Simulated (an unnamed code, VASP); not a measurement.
## Two plane-wave programs on Sr

```
Sr
1.0
     4.65480    0.00000    0.00000
    -2.32740    4.03118    0.00000
     0.00000    0.00000    6.48600
Sr
2
Direct
  0.33333 0.66667 0.25000
  0.66667 0.33333 0.75000
```

Change from the starting cell: strain +0.080 along x and y, -0.080 along z, atoms carried along.

Alike in both runs: task single point; functional r2SCAN; k mesh 12 × 12 × 8; occupations gaussian, width 0.15 eV; no spin polarisation.

```csv
,VASP,unnamed code
version,VASP 6.6.1,unnamed code
potentials or method,"VASP PAW PBE potentials, release 64 (Sr_sv)","scalar-relativistic, plane waves, PAW"
plane-wave cutoff (eV),520,500
valence electrons in the cell,20,20
```

```csv
,VASP,unnamed code,unnamed code less VASP
gap on the k mesh at the Fermi level (eV),none,none,-
pressure (GPa),-0.5,-0.5,-0.01
"traceless stress, the component that is largest in VASP (GPa)",1.68,1.68,-0.004
```

VASP's potentials were made for PBE, not for r2SCAN. A gap of «none» marks a metal or a gap that the smearing closes. With one functional, cell and mesh, what is left measures potentials, basis and numerics.

How long it took:

- unnamed code: 24 s of wall time on 1 thread of an Arm Neoverse V2, started by `dft run input.yaml --threads 1 --pin off --max-ram 2560MiB --backend cpu --events-out ev --progress --plain --runs-dir out`.

Each time is that of a single run on a shared host, so it is rough. A time includes anything else that the run computed. The unnamed code was a development build. These times show the scale of the cost.
